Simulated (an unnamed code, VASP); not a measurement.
# One calculation of BeRhS3, two programs

INCAR

```
PREC = Accurate
ENCUT = 600
EDIFF = 1E-6
ISMEAR = 0
SIGMA = 0.1
LREAL = False
LASPH = True
NELM = 150
ALGO = Normal
ISIF = 3
LWAVE = False
LCHARG = False
ISPIN = 2
MAGMOM = 0 1 0 0 0
LORBIT = 11
LMAXMIX = 4
GGA = PE
IBRION = 2
NSW = 90
EDIFFG = -0.04
```

Contents of KPOINTS:

```
regular mesh
0
Gamma
  4 4 4
```

Contents of POSCAR:

```
BeRhS3
1.0
    4.6120566800      0.0000000000      0.0000000000
    0.0000000000      4.6120566800      0.0000000000
    0.0000000000      0.0000000000      4.6120566800
Be Rh S
1 1 3
Direct
    0.0000000000      0.0000000000      0.0000000000
    0.5000000000      0.5000000000      0.5000000000
    0.5000000000      0.0000000000      0.0000000000
    0.0000000000      0.5000000000      0.0000000000
    0.0000000000      0.0000000000      0.5000000000
```

Input for the unnamed code:

```yaml
crystal:
  lattice:
    - [4.61205668, 0.0, 0.0]
    - [0.0, 4.61205668, 0.0]
    - [0.0, 0.0, 4.61205668]
  atoms:
    - { symbol: Be, position: [0.0, 0.0, 0.0] }
    - { symbol: Rh, position: [0.5, 0.5, 0.5], spin: 1.0 }
    - { symbol: S, position: [0.5, 0.0, 0.0] }
    - { symbol: S, position: [0.0, 0.5, 0.0] }
    - { symbol: S, position: [0.0, 0.0, 0.5] }
basis:
  ecutwfc: 420
kpoints:
  mp_grid: { grid: [4, 4, 4] }
hamiltonian:
  xc: pbe
scf:
  occupations: { method: gaussian, width: 0.1 }
  lower_state_search: "off"
output:
  forces: true
  stress: true
  eigenvalues: true
  populations: true
magnetization:
  spin_polarized: true
relax:
  adjacent_minimum: "off"
  f_tol: 0.04
  max_steps: 70
  cell: { stress_tol: 0.4 }
```

Alike in both runs: task relaxation of cell and atoms; functional PBE; k mesh 4 × 4 × 4; occupations gaussian, width 0.1 eV; collinear spin.

|  | VASP | unnamed code |
| --- | --- | --- |
| version | VASP 6.6.1 | unnamed code |
| potentials or method | VASP PAW PBE potentials, release 64 (Be, Rh_pv, S), cutoff 600 eV | scalar-relativistic, plane waves, PAW |
| valence electrons in the cell | 35 | 37 |

```tsv
	VASP	unnamed code	unnamed code less VASP
gap on the k mesh at the Fermi level, each at its own relaxed structure (eV)	none	none	-
net moment per atom (μB)	0.00	0.00	0.000
relaxed volume (Å³/atom)	15.09	15.07	-0.016
relaxed cell length with the largest relative difference (Å)	4.225	4.224	-0.0015
```

A gap of «none» marks a metal or a gap that the smearing closes. VASP's potentials hold 35 valence electrons a cell and the unnamed code's 37, so a difference there can come from the potentials and not from the codes. The unnamed code's warnings: seeded moment not kept.

Noted on VASP's run: the volume moved by over 15 %.

How long it took:

|  | unnamed code | VASP |
| --- | --- | --- |
| wall time | 21 s | not given |
| run on | 1 thread | 1 core |
| processor | Arm Neoverse V2 | Intel Xeon 6975P-C (Granite Rapids) |
| launch command | `dft run input.yaml --threads 1 --pin off --max-ram 2560MiB --backend cpu --events-out ev --progress --plain --runs-dir out` | `mpirun -np 1 vasp_std > vasp.out` |

Each run was timed once on a shared host, so it is rough. The unnamed code's time covers its whole relaxation, of 6 steps. The unnamed code was a development build. These times show the scale of the cost.
